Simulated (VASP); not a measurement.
# CrO2 (P-3m1) in VASP: notebook

CrO2 is run at these levels: PBE; tasks: single point.

All numbers are computed with VASP 6.6.1; they aren't measurements. Logs are shortened: lines on timing, memory, paths and dates and some standing lists are left out, and cuts for length are marked.

## 1. The cell of the first run

The structure is trigonal, space group P-3m1 (No. 164). Conventional cell: a = 2.894 Å, b = 2.894 Å, c = 5.343 Å, α = 90.00°, β = 90.00°, γ = 120.00°. Within 2.5 Å of Cr (site symmetry -3m) lie 6 O at 1.92 Å. Within 2.6 Å of O (site symmetry 3m) lie 3 Cr at 1.92 Å and 3 O at 2.53 Å.

## 2. Single point, PBE, collinear spin

Input file INCAR:

```
SYSTEM = CrO2
PREC = Accurate
ENCUT = 600
EDIFF = 1E-6
ISMEAR = 0
SIGMA = 0.1
LREAL = .False.
LASPH = .True.
NELM = 200
ALGO = Normal
ISIF = 2
LWAVE = .False.
LCHARG = .False.
ISPIN = 2
MAGMOM = 1.44 -0.05 -0.05
LORBIT = 11
NUPDOWN = 1.5
LMAXMIX = 4
GGA = PE
NBANDS = 23
GGA_COMPAT = .False.
```

Input file KPOINTS:

```
regular mesh
0
Gamma
  18 18 8
  0 0 0
```

Input file POSCAR:

```
CrO2
1.0
    2.8937217999      0.0000000000      0.0000000000
   -1.4468609000      2.5060365902      0.0000000000
    0.0000000000      0.0000000000      5.3431273234
Cr O
1 2
Direct
    0.0000000000      0.0000000000      0.0000000000
    0.3333333333      0.6666666667      0.1774269764
    0.6666666667      0.3333333333      0.8225730236
```

Potentials or basis: VASP PAW PBE potentials, release 64 (Cr_pv, O).

The run is started by

```
$ cat potpaw_PBE.64/Cr_pv/POTCAR potpaw_PBE.64/O/POTCAR > POTCAR
$ mpirun -np 1 vasp_std > vasp.out
```

OUTCAR:

```text
SYSTEM = CrO2
   PREC = Accurate
   ENCUT = 600
   EDIFF = 1E-6
   ISMEAR = 0
   LREAL = .False.
   LASPH = .True.
   NELM = 200
   ISIF = 2
   ISPIN = 2
   LORBIT = 11
   NUPDOWN = 1.5
   GGA = PE

 ion  position               nearest neighbor table
   1  0.000  0.000  0.000-   2 1.92   3 1.92   3 1.92   2 1.92   3 1.92   2 1.92
   2  0.333  0.667  0.177-   1 1.92   1 1.92   1 1.92
   3  0.667  0.333  0.823-   1 1.92   1 1.92   1 1.92

  LATTYP: Found a hexagonal cell.
 ALAT       =     2.8937217999
 C/A-ratio  =     1.8464550820

  Lattice vectors:

 A1 = (   2.8937217999,   0.0000000000,   0.0000000000)
 A2 = (  -1.4468609000,   2.5060365902,   0.0000000000)
 A3 = (   0.0000000000,   0.0000000000,   5.3431273234)

Analysis of symmetry for initial positions (statically):
=====================================================================
 Subroutine PRICEL returns:
 Original cell was already a primitive cell.

 Routine SETGRP: Setting up the symmetry group for a
 hexagonal supercell.

 Subroutine GETGRP returns: Found 12 space group operations
 (whereof 12 operations were pure point group operations)
 out of a pool of 24 trial point group operations.

The static configuration has the point symmetry D_3d.

Analysis of symmetry for dynamics (positions and initial velocities):
=====================================================================
 Subroutine PRICEL returns:
 Original cell was already a primitive cell.

 Routine SETGRP: Setting up the symmetry group for a
 hexagonal supercell.

 Subroutine GETGRP returns: Found 12 space group operations
 (whereof 12 operations were pure point group operations)
 out of a pool of 24 trial point group operations.

The dynamic configuration has the point symmetry D_3d.

Analysis of structural, dynamic, and magnetic symmetry:
=====================================================================
 Subroutine PRICEL returns:
 Original cell was already a primitive cell.

 Routine SETGRP: Setting up the symmetry group for a
 hexagonal supercell.

 Subroutine GETGRP returns: Found 12 space group operations
 (whereof 12 operations were pure point group operations)
 out of a pool of 24 trial point group operations.

The overall configuration has the point symmetry D_3d.

 Subroutine INISYM returns: Found 12 space group operations
 (whereof 12 operations are pure point group operations),
 and found     1 'primitive' translations

----------------------------------------------------------------------------------------

                                     Primitive cell

  volume of cell :      38.7471

  direct lattice vectors                    reciprocal lattice vectors
     2.893721800  0.000000000  0.000000000     0.345575722  0.199518236  0.000000000
    -1.446860900  2.506036590  0.000000000     0.000000000  0.399036472  0.000000000
     0.000000000  0.000000000  5.343127323     0.000000000  0.000000000  0.187156311

  length of vectors
     2.893721800  2.893721800  5.343127323     0.399036472  0.399036472  0.187156311

  position of ions in fractional coordinates (direct lattice)
     0.000000000  0.000000000  0.000000000
     0.333333333  0.666666667  0.177426976
     0.666666667  0.333333333  0.822573024

  ion indices of the primitive-cell ions
   primitive index   ion index
                 1           1
                 2           2
                 3           3

----------------------------------------------------------------------------------------

 KPOINTS: regular mesh

Automatic generation of k-mesh.
 Grid dimensions read from file:
 generate k-points for:   18   18    8

 Generating k-lattice:

  Cartesian coordinates                     Fractional coordinates (reciprocal lattice)
     0.019198651  0.011084346  0.000000000     0.055555556  0.000000000  0.000000000
     0.000000000  0.022168693  0.000000000     0.000000000  0.055555556  0.000000000
     0.000000000  0.000000000  0.023394539     0.000000000  0.000000000  0.125000000

  Length of vectors
     0.022168693  0.022168693  0.023394539

  Shift w.r.t. Gamma in fractional coordinates (k-lattice)
     0.000000000  0.000000000  0.000000000

 Subroutine IBZKPT returns following result:
 ===========================================

 Found    266 irreducible k-points:

 Following reciprocal coordinates:
            Coordinates               Weight
  0.000000  0.000000  0.000000      1.000000
  0.055556 -0.000000  0.000000      6.000000
  0.111111 -0.000000  0.000000      6.000000
  0.166667  0.000000  0.000000      6.000000
  0.222222  0.000000  0.000000      6.000000
  0.277778 -0.000000  0.000000      6.000000
[... 16 lines left out ...]
  0.333333  0.111111  0.000000     12.000000
  0.388889  0.111111  0.000000     12.000000
 [... further k-points ...]
   k-points           NKPTS =    266   k-points in BZ     NKDIM =    266   number of bands    NBANDS=     23
   number of dos      NEDOS =    301   number of ions     NIONS =      3
   total plane-waves  NPLWV =  27648
   dimension x,y,z NGX =    24 NGY =   24 NGZ =   48
   dimension x,y,z NGXF=    48 NGYF=   48 NGZF=   96
   ions per type =               1   2
   NGX,Y,Z   is equivalent  to a cutoff of  13.79, 13.79, 14.93 a.u.
   NGXF,Y,Z  is equivalent  to a cutoff of  27.58, 27.58, 29.87 a.u.
 SYSTEM =  CrO2
   PREC   = accura    normal or accurate (medium, high low for compatibility)
   ISTART =      0    job   : 0-new  1-cont  2-samecut
   ICHARG =      2    charge: 1-file 2-atom 10-const
   ISPIN  =      2    spin polarized calculation?
   LNONCOLLINEAR =      F non collinear calculations
   LSORBIT =      F    spin-orbit coupling
   LASPH  =      T    aspherical Exc in radial PAW
   ENCUT  =  600.0 eV  44.10 Ry    6.64 a.u.   5.78  5.78 10.67*2*pi/ulx,y,z
   NELM   =    200;   NELMIN=  2; NELMDL= -5     # of ELM steps
   EDIFF  = 0.1E-05   stopping-criterion for ELM
   LREAL  =      F    real-space projection
   EDIFFG = 0.1E-04   stopping-criterion for IOM
   NSW    =      0    number of steps for IOM
   IBRION =     -1    ionic relax: 0-MD 1-quasi-New 2-CG
   NFREE  =      0    steps in history (QN), initial steepest desc. (CG)
   ISIF   =      2    stress and relaxation
   ISYM   =      2    0-nonsym 1-usesym 2-fastsym
   POTIM  = 0.5000    time-step for ionic-motion
   TEBEG  =    0.0;   TEEND  =   0.0 temperature during run
   PSTRESS=    0.0 pullay stress
   NELECT =      24.0000    total number of electrons
   NUPDOWN=       1.5000    fix difference up-down
   EMIN   =  10.00;   EMAX   =-10.00  energy-range for DOS
   EFERMI =   0.00;   METHOD = LEGACY
   ISMEAR =     0;   SIGMA  =   0.10  broadening in eV -4-tet -1-fermi 0-gaus
   EFERMI_NEDOS =   21; number of points for ismear=-14 and -15
   IALGO  =     38    algorithm
   IMIX   =      4    mixing-type and parameters
     AMIX     =   0.40;   BMIX     =  1.00
     AMIX_MAG =   1.60;   BMIX_MAG =  1.00
  volume/ion in A,a.u.               =      12.92        87.16
  Fermi-wavevector in a.u.,A,eV,Ry     =   1.395507  2.637126 26.496526  1.947440
  Thomas-Fermi vector in A             =   2.518952
   LORBIT       =     11    0 simple, 1 ext, 2 COOP (PROOUT), +10 PAW based schemes
   GGA     = PE    functional components
   LHFCALC =     F    Hartree Fock is set to
   AEXX    =    0.0000 exact exchange contribution
   IVDW    =     0    specifies the selected vdW correction
   LEPSILON=     F    determine dielectric tensor
   LRPA    =     F    only Hartree local field effects (RPA)
 spin polarized calculation
 Gauss-broadening in eV      SIGMA  =   0.10
  energy-cutoff  :      600.00
  volume of cell :       38.75
 maximum number of plane-waves:      1311
   NGX = 11   NGY = 11   NGZ = 21

 number of electron      24.0000001 magnetization       1.4999996

 Free energy of the ion-electron system (eV)
  ---------------------------------------------------
  ext. energy  EPLUGINS =         0.00000000
  ---------------------------------------------------
  free energy    TOTEN  =       -24.43679989 eV

  energy without entropy =      -24.41885611  energy(sigma->0) =      -24.42782800

 E-fermi :   3.1137     XC(G=0):  -9.6440

 val. band max:        3.1050480595   @ k =   0.4444   0.0000   0.1250
 cond. band min:       2.1916314515   @ k =   0.2778   0.1667   0.1250
 fundamental gap:     -0.9134166080
 Fermi energy:         2.1872338516

 spin component 1

 k-point     1 :       0.0000    0.0000    0.0000
  band No.  band energies     occupation
      1     -42.3352      1.00000
      2     -42.3352      1.00000
      3     -42.1856      1.00000
      4     -17.3755      1.00000
      5     -15.2965      1.00000
      6      -3.6150      1.00000
[... 15 lines left out ...]
     22      21.8292      0.00000
     23      21.8292      0.00000
[... 575 lines left out ...]
      1     -42.5666      1.00000
      2     -42.4057      1.00000
      3     -42.1399      1.00000
      4     -15.9778      1.00000
      5     -15.6840      1.00000
      6      -4.2635      1.00000
[... 15 lines left out ...]
     22      18.2965      0.00000
     23      18.8340      0.00000

 [... further k-points ...]

 spin component 2

 k-point     1 :       0.0000    0.0000    0.0000
  band No.  band energies     occupation
      1     -40.6985      1.00000
      2     -40.5870      1.00000
      3     -40.5870      1.00000
      4     -17.3940      1.00000
      5     -15.3595      1.00000
      6      -3.3675      1.00000
[... 15 lines left out ...]
     22      22.3459      0.00000
     23      22.3459      0.00000
[... 575 lines left out ...]
      1     -40.8437      1.00000
      2     -40.6642      1.00000
      3     -40.6466      1.00000
      4     -16.0207      1.00000
      5     -15.7281      1.00000
      6      -3.9095      1.00000
[... 15 lines left out ...]
     22      18.6176      0.00000
     23      19.2177      0.00000

 [... further k-points ...]

------------------------ aborting loop because EDIFF is reached ----------------------------------------

  FORCE on cell =-STRESS in cart. coord.  units (eV):
  Direction    XX          YY          ZZ          XY          YZ          ZX
  --------------------------------------------------------------------------------------
  -------------------------------------------------------------------------------------
  Total       -0.4832469     -0.4832469      0.0062175      0.0000000      0.0000000     -0.0000000
  in kB      -19.9820449    -19.9820449      0.2570925      0.0000000      0.0000000     -0.0000000
  external PRESSURE =     -13.2356657 kB  Pullay stress =       0.0000000 kB

 VOLUME and BASIS-vectors are now :
 -----------------------------------------------------------------------------
  energy-cutoff  :      600.00
  volume of cell :       38.75
      direct lattice vectors                 reciprocal lattice vectors
     2.893721800  0.000000000  0.000000000     0.345575722  0.199518236  0.000000000
    -1.446860900  2.506036590  0.000000000     0.000000000  0.399036472  0.000000000
     0.000000000  0.000000000  5.343127323     0.000000000  0.000000000  0.187156311

 POSITION                                       TOTAL-FORCE (eV/Angst)
 -----------------------------------------------------------------------------------
      0.00000      0.00000      0.00000        -0.000000      0.000000      0.000000
     -0.00000      1.67069      0.94801         0.000000      0.000000      0.045474
      1.44686      0.83535      4.39511        -0.000000     -0.000000     -0.045474
 -----------------------------------------------------------------------------------
    total drift:                                0.000000     -0.000000      0.000000

  FREE ENERGIE OF THE ION-ELECTRON SYSTEM (eV)
  ---------------------------------------------------
  free  energy   TOTEN  =       -24.4367998938 eV

  energy  without entropy=      -24.4188561120  energy(sigma->0) =      -24.42782800

 total charge

# of ion       s       p       d       tot
------------------------------------------
    1        0.359   6.442   4.077  10.877
    2        1.578   3.417   0.000   4.994
    3        1.578   3.417   0.000   4.994
--------------------------------------------------
tot          3.514  13.275   4.077  20.865

 magnetization (x)

# of ion       s       p       d       tot
------------------------------------------
    1        0.026   0.014   1.528   1.567
    2        0.000  -0.048   0.000  -0.048
    3        0.000  -0.048   0.000  -0.048
--------------------------------------------------
tot          0.026  -0.083   1.528   1.471
```

It took 5.1 min on 1 thread of AMD EPYC 9R45 (Zen 5), shared host; peak memory 0.48 GiB.

Results:

| Property | Result |
| --- | --- |
| Free energy | -24.4368 eV |
| Pressure | -1.3 GPa |
| Largest force | 0.045 eV/Å |
| Net moment | 1.50 μB per cell |
| Site moments | Cr +1.57; O -0.05 μB |
| Valence electrons inside the program's atomic spheres | Cr 10.88; O 4.99 |

Forces in eV/Å, atoms in the order of the input:
```
Cr   0.000  0.000  0.000
O    0.000  0.000  0.045
O    0.000  0.000 -0.045
```

Stress tensor (GPa, compression positive):
```
-2.00  0.00  0.00
 0.00 -2.00  0.00
 0.00  0.00  0.03
```

Caveat: the total moment is fixed, so each spin has its own Fermi level and the state may be an excited one; a cell with one magnetic atom can't hold antiferromagnetic order, which such compounds often take.

## 3. Single point, PBE, collinear spin, ferromagnetic start

Input file INCAR:

```
  PREC = Accurate
  ENCUT = 600
  EDIFF = 1E-6
  ISMEAR = 0
  SIGMA = 0.1
  LREAL = F
  LASPH = T
  NELM = 200
  ALGO = Normal
  ISIF = 2
  LWAVE = F
  LCHARG = T
  ISPIN = 2
  MAGMOM = 3 0 0
  LORBIT = 11
  LMAXMIX = 4
  GGA = PE
  LELF = T
  LVHAR = T
  NBANDS = 23
  GGA_COMPAT = F
```

Input file KPOINTS:

```
regular mesh
0
Gamma
  18 18 8
```

POSCAR is that of step 2.

Potentials or basis: VASP PAW PBE potentials, release 64 (Cr_pv, O).

The run is started by

```
$ cat potpaw_PBE.64/Cr_pv/POTCAR potpaw_PBE.64/O/POTCAR > POTCAR
$ mpirun -np 1 vasp_std > vasp.out
```

Run time: 17 min. Hardware: 1 thread of Oxide Virtual Turin-like, shared host; peak memory 0.48 GiB.

Results (log left out):

```
Free energy                                           : -24.7040 eV
Pressure                                              : 0.4 GPa
Largest force                                         : 0.063 eV/Å
Band gap on the k mesh                                : zero (filled and empty bands overlap)
Net moment                                            : 2.00 μB per cell
Site moments                                          : Cr +2.07; O -0.06 μB
Valence electrons inside the program's atomic spheres : Cr 10.87; O 5.00
```

Forces in eV/Å, atoms in the order of the input:
```
Cr   0.000  0.000  0.000
O    0.000  0.000  0.063
O    0.000  0.000 -0.063
```

Stress tensor (GPa, compression positive):
```
0.54 0.00 0.00
0.00 0.54 0.00
0.00 0.00 0.06
```

Levels at points of the mesh, in eV from the Fermi level:
Spin up:
| k point | band 10 | band 11 | band 12 | band 13 | band 14 | band 15 | band 16 | band 17 |
| --- | --- | --- | --- | --- | --- | --- | --- | --- |
| (0.00, 0.00, 0.00) | -1.61 | -1.61 | -1.30 | -1.30 | 0.66 | 3.68 | 3.68 | 4.88 |
| (0.50, 0.00, 0.00) | -2.97 | -2.30 | -0.73 | -0.60 | -0.06 | 2.99 | 3.52 | 4.88 |
| (0.00, 0.00, 0.50) | -1.62 | -1.62 | -1.31 | -1.31 | 0.78 | 3.69 | 3.69 | 4.88 |
| (0.50, 0.00, 0.50) | -2.96 | -2.12 | -0.75 | -0.60 | -0.08 | 2.98 | 3.50 | 4.88 |
Spin down:
```
           k point  band 7  band 8  band 9  band 10  band 11  band 12  band 13  band 14  band 15  band 16
(0.00, 0.00, 0.00)   -5.20   -5.20   -1.88    -1.69    -1.69     1.08     1.08     2.58     4.58     4.58
(0.50, 0.00, 0.00)   -4.50   -4.39   -3.33    -2.98    -2.37     1.28     1.95     2.11     4.01     4.47
(0.00, 0.00, 0.50)   -5.20   -5.13   -2.39    -1.69    -1.69     1.08     1.08     2.64     4.59     4.59
(0.50, 0.00, 0.50)   -4.60   -4.40   -3.29    -2.97    -2.18     1.26     1.95     2.10     4.00     4.45
```

Caveat: an empty level that is flat over the whole mesh can mark a ghost state of the potentials, or a narrow d or f band; a cell with one magnetic atom can't hold antiferromagnetic order, which such compounds often take; semilocal functionals often make such compounds metallic where correlation or magnetic order opens a gap, which also shifts bond lengths. With open d or f shells a metallic result of PBE can be an artefact of self-interaction; +U or a hybrid may open a gap.
